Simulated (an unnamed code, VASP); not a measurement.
**Co3SbN: VASP beside the unnamed code**

INCAR

```
SYSTEM = Co3SbN
ALGO = Normal ; EDIFF = 1E-6
ENCUT = 700 ; GGA = PE
GGA_COMPAT = .FALSE. ; ISIF = 2
ISMEAR = 0 ; ISPIN = 2
LASPH = .TRUE. ; LCHARG = .FALSE.
LMAXMIX = 4 ; LORBIT = 11
LREAL = .FALSE. ; LWAVE = .FALSE.
MAGMOM = 3 3 3 0 0 ; NBANDS = 48
NELM = 200 ; PREC = Accurate
SIGMA = 0.1
```

Contents of KPOINTS:

```
k-points
0
G
  4 4 4
  0 0 0
```

File POSCAR:

```
Co3SbN
1.0
    3.8730314500      0.0000000000      0.0000000000
    0.0000000000      3.8730314500      0.0000000000
    0.0000000000      0.0000000000      3.8730314500
Co Sb N
3 1 1
Direct
    0.0000000000      0.0000000000      0.5000000000
    0.0000000000      0.5000000000      0.0000000000
    0.5000000000      0.0000000000      0.0000000000
    0.0000000000      0.0000000000      0.0000000000
    0.5000000000      0.5000000000      0.5000000000
```

Input for the unnamed code:

```yaml
crystal:
  lattice:
    - [3.87303145, 0.0, 0.0]
    - [0.0, 3.87303145, 0.0]
    - [0.0, 0.0, 3.87303145]
  atoms:
    - { symbol: Co, position: [0.0, 0.0, 0.5], spin: 3.0 }
    - { symbol: Co, position: [0.0, 0.5, 0.0], spin: 3.0 }
    - { symbol: Co, position: [0.5, 0.0, 0.0], spin: 3.0 }
    - { symbol: Sb, position: [0.0, 0.0, 0.0] }
    - { symbol: "N", position: [0.5, 0.5, 0.5] }
basis:
  ecutwfc: 420
kpoints:
  mp_grid: { grid: [4, 4, 4] }
hamiltonian:
  xc: pbe
scf:
  occupations: { method: gaussian, width: 0.1 }
  lower_state_search: "off"
output:
  forces: true
  stress: true
  eigenvalues: true
  populations: true
magnetization:
  spin_polarized: true
```

Change from the starting cell: species swapped into the EuH3Pd type (Pm-3m, No. 221).

Alike in both runs: task single point; functional PBE; k mesh 4 × 4 × 4; occupations gaussian, width 0.1 eV; collinear spin.

|  | VASP | unnamed code |
| --- | --- | --- |
| version | VASP 6.6.1 | unnamed code |
| potentials or method | VASP PAW PBE potentials, release 64 (Co_sv, Sb_d_GW, N) | scalar-relativistic, plane waves, PAW |
| plane-wave cutoff (eV) | 700 | 420 |
| valence electrons in the cell | 71 | 71 |

```csv
,VASP,unnamed code,unnamed code less VASP
gap on the k mesh at the Fermi level (eV),none,none,-
net moment per atom (μB),0.57,0.57,0.000
size of the moment on the site where the two differ most (μB),0.10,0.02,-0.081
```

Site moments also hang on the region over which each program counts them. A gap of «none» marks a metal or a gap that the smearing closes.

The k mesh is coarse, so the values compare programs but aren't converged. Neither program's run includes spin-orbit coupling.

How long it took:

- unnamed code: 5.8 s of wall time on 1 thread of an AMD EPYC 7B13 (Zen 3), started by `dft run input.yaml --threads 1 --pin off --max-ram 2048MiB --backend cpu --events-out ev --progress --plain --runs-dir out`.

Each run was timed once on a shared host, so it is rough. A run may also have computed things that aren't shown. The unnamed code was a development build. These times show the scale of the cost.
